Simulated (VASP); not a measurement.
AlH4:

```
Al H
1.0
     3.38619    0.00000    0.00000
     0.00000    3.38619    0.00000
     0.00000    0.00000    3.38619
Al H
1 4
Direct
  0.00000 0.00000 0.00000
  0.50000 0.00000 0.00000
  0.00000 0.50000 0.00000
  0.00000 0.00000 0.50000
  0.50000 0.50000 0.50000
```

| Quantity | Value |
| --- | --- |
| Program | VASP 6.6.1 |
| Task | relaxation of cell and atoms |
| Functional | LDA |
| Potentials or basis | VASP PAW LDA potentials, release 64 (Al, H) |
| Cutoff | 500 eV |
| k mesh | 12 × 12 × 12 |
| Occupations | gaussian, width 0.1 eV |
| Spin | no spin polarisation |

At the start: pressure -2.9 GPa; volume 7.77 Å³/atom.

Q: How do energy, volume and symmetry change on relaxing?

A: Over 3 steps the energy falls by 3.0 meV/atom and the volume is 7.45 Å³/atom (-4.1 %); space group Pm-3m (No. 221, to 0.1 Å) before and after.

The path:
| step | energy change (eV) | largest force (eV/Å) | pressure (GPa) | volume (Å³) |
| --- | --- | --- | --- | --- |
| 1 | 0.0000 | 0.0000 | -2.86 | 38.83 |
| 2 | -0.0108 | 0.0000 | -1.58 | 38.05 |
| 3 | -0.0151 | 0.0000 | -0.09 | 37.24 |

Final structure:
```yaml
crystal:
  lattice:
    - [3.33944, 0.00000, 0.00000]
    - [0.00000, 3.33944, 0.00000]
    - [0.00000, 0.00000, 3.33944]
  atoms:
    - { symbol: Al, position: [0.00000, 0.00000, 0.00000] }
    - { symbol: H, position: [0.50000, 0.00000, 0.00000] }
    - { symbol: H, position: [0.00000, 0.50000, 0.00000] }
    - { symbol: H, position: [0.00000, 0.00000, 0.50000] }
    - { symbol: H, position: [0.50000, 0.50000, 0.50000] }
```

Caveat: an odd number of electrons without spin polarisation forces a metal; a magnetic or distorted state may lie lower.

The LDA cell relaxation behind this (5 atoms in its input) took 32 s of wall time on one MPI rank of Intel Xeon (Emerald Rapids). Launch command: `mpirun -np 1 vasp_std > vasp.out`. The host was shared, so the time is rough.
